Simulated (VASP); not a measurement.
A run of VASP 6.6.1 is set up as follows.

The input INCAR:

```
SYSTEM = Ru2C
ALGO = Normal ; EDIFF = 1E-7
EDIFFG = -0.08 ; ENCUT = 600
GGA = PE ; GGA_COMPAT = .False.
IBRION = 2 ; ISIF = 3
ISMEAR = 0 ; LASPH = .True.
LCHARG = .False. ; LREAL = .False.
LWAVE = .False. ; NELM = 120
NELMIN = 4 ; NSW = 36
PREC = Accurate ; SIGMA = 0.2
```

Contents of KPOINTS:

```
k-points
0
Gamma
  6 6 6
  0 0 0
```

POSCAR

```
Ru2C
1.0
    0.0000000000      2.7649589300      2.7649589300
    2.7649589300      0.0000000000      2.7649589300
    2.7649589300      2.7649589300      0.0000000000
Ru C
2 1
Direct
    0.0000000000      0.0000000000      0.0000000000
    0.2500000000      0.2500000000      0.2500000000
    0.7500000000      0.7500000000      0.7500000000
```

Potentials or basis: VASP PAW PBE potentials, release 64 (Ru_pv, C).

Command:

```console
$ cat potpaw_PBE.64/Ru_pv/POTCAR potpaw_PBE.64/C/POTCAR > POTCAR
$ mpirun -np 1 vasp_std > vasp.out
```

**Question.** Estimate the band gap on the k mesh.

**Answer.** Zero (bands 16 and 17 overlap by 1.77 eV).

**Question.** Predict the relaxed cell.

**Answer.** a = 3.849 Å, b = 3.849 Å, c = 3.849 Å, α = 60.00°, β = 60.00°, γ = 60.00°.

**Question.** Estimate the relaxed volume.

**Answer.** 13.45 Å³/atom.

Step by step:
```tsv
step	energy change (eV)	largest force (eV/Å)	pressure (GPa)	volume (Å³)
1	0.0000	0.0000	-10.31	42.28
2	0.1735	0.0000	25.20	36.96
3	-0.0672	0.0000	-0.30	40.34
```

Timing: the PBE cell relaxation behind this (3 atoms in its input) took 50 s on one MPI rank of Intel Xeon 8481C. The host was shared with other jobs, which can slow a run.
